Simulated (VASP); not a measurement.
The system is Cd.

```
Cd
1.0
    14.00000    0.00000    0.00000
     0.00000   14.40000    0.00000
     0.00000    0.00000   14.80000
Cd
1
Direct
  0.50000 0.50000 0.50000
```

Base run:

```yaml
Program: VASP 6.6.1
Functional: PBE0
Potentials_or_basis: VASP PAW PBE potentials, release 64 (Cd)
Cutoff: 520 eV
k_mesh: 1 × 1 × 1
Occupations: fermi-dirac, width 0.01 eV
Spin: collinear spin, zero start
Starting_moments: "[0.01] μB"
```

Its results: band gap on the k mesh 5.74 eV; pressure 0.0 GPa; net moment 0.00 μB per cell.

Question: The run is repeated on the same cell with these changes: functional from PBE0 to HSE06. What comes out?

Answer: Band gap on the k mesh 5.00 eV; pressure 0.0 GPa; net moment 0.00 μB per cell.

Caveats: the PAW data sets were made with another functional, which shifts forces and pressure a little.

A k mesh can miss the band edges.

Wall times: PBE0 single point, 5.1 min; HSE06 single point, 5.7 min. They ran on one MPI rank of AMD EPYC 9R45 (Zen 5). Launch command: `mpirun -np 1 vasp_gam > vasp.out`. Each time covers all that its run computed. The hosts were shared, so the times are rough.
